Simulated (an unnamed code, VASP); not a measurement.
**Bi2Se3: VASP beside the unnamed code**

Contents of INCAR:

```
PREC     = Accurate       # precision mode
ENCUT    = 520            # plane-wave cutoff, eV
EDIFF    = 1E-7           # SCF threshold, eV
ISMEAR   = 0              # smearing method
SIGMA    = 0.03           # smearing width, eV
LREAL    = F              # projectors in reciprocal space
LASPH    = T              # aspherical terms in the spheres
NELM     = 100            # most SCF steps
ALGO     = Normal         # electronic algorithm
ISIF     = 2              # what is computed and relaxed
LWAVE    = F              # write WAVECAR
LCHARG   = F              # write CHGCAR
GGA      = PS             # functional
NBANDS   = 32             # bands
```

The input KPOINTS:

```
regular mesh
0
Gamma
  12 12 12
```

Contents of POSCAR:

```
Bi2Se3
1.0
    1.9057793531      1.1003022225      9.9271432000
   -1.9057793531      1.1003022225      9.9271432000
    0.0000000000     -2.2006044450      9.9271432000
Bi Se
2 3
Direct
    0.4008000000      0.4008000000      0.4008000000
    0.5992000000      0.5992000000      0.5992000000
    0.0000000000      0.0000000000      0.0000000000
    0.2117000000      0.2117000000      0.2117000000
    0.7883000000      0.7883000000      0.7883000000
```

Input for the unnamed code:

```yaml
crystal:
  lattice:
    - [1.9057793531, 1.1003022225, 9.9271432]
    - [-1.9057793531, 1.1003022225, 9.9271432]
    - [0.0, -2.200604445, 9.9271432]
  atoms:
    - { symbol: Bi, position: [0.4008, 0.4008, 0.4008] }
    - { symbol: Bi, position: [0.5992, 0.5992, 0.5992] }
    - { symbol: Se, position: [0.0, 0.0, 0.0] }
    - { symbol: Se, position: [0.2117, 0.2117, 0.2117] }
    - { symbol: Se, position: [0.7883, 0.7883, 0.7883] }
basis:
  ecutwfc: 420
kpoints:
  mp_grid: { grid: [12, 12, 12] }
hamiltonian:
  xc: pbesol
scf:
  occupations: { method: gaussian, width: 0.03 }
output:
  forces: true
  stress: true
  eigenvalues: true
```

Change from the starting cell: strain -0.080 along x and y, +0.040 along z, atoms carried along.

Alike in both runs: task single point; functional PBEsol; k mesh 12 × 12 × 12; occupations gaussian, width 0.03 eV; no spin polarisation.

```csv
,VASP,unnamed code
version,VASP 6.6.1,unnamed code
potentials or method,"VASP PAW PBE potentials, release 64 (Bi_d, Se)","scalar-relativistic, plane waves, PAW"
plane-wave cutoff (eV),520,420
valence electrons in the cell,48,78
```

The unnamed code gave:

| Item | Value |
| --- | --- |
| gap on the k mesh at the Fermi level (eV) | 0.10 |
| least direct gap on the mesh (eV) | 0.43 |
| pressure (GPa) | 10.1 |
| traceless stress, the component that is largest in VASP (GPa) | -3.86 |
| rms of the force components (eV/Å) | 0.453 |

**Question.** Estimate VASP's values.

**Answer.** gap on the k mesh at the Fermi level (eV): 0.11; least direct gap on the mesh (eV): 0.43; pressure (GPa): 10.2; traceless stress, the component that is largest in VASP (GPa): -3.85; rms of the force components (eV/Å): 0.466.

VASP's potentials were made for PBE, not for PBEsol. Atom by atom the forces differ by 0.013 eV/Å (rms over components). With one functional, cell and mesh, what is left measures potentials, basis and numerics. VASP's potentials hold 48 valence electrons a cell and the unnamed code's 78, so a difference there can come from the potentials and not from the codes.

Neither program's run includes spin-orbit coupling.

Run times:

|  | VASP | unnamed code |
| --- | --- | --- |
| wall time | not given | 18 s |
| run on | 1 core | 1 thread |
| processor | Intel Xeon Platinum 8488C (Sapphire Rapids) | AMD EPYC 9R45 (Zen 5) |
| launch command | `mpirun -np 1 vasp_std > vasp.out` | `dft run input.yaml --threads 1 --pin off --max-ram 2560MiB --backend cpu --events-out ev --progress --plain --runs-dir out` |

Each run was timed once on a host shared with other jobs, which can slow it. A time includes anything else that the run computed. The unnamed code was a development build. These times show the scale of the cost.
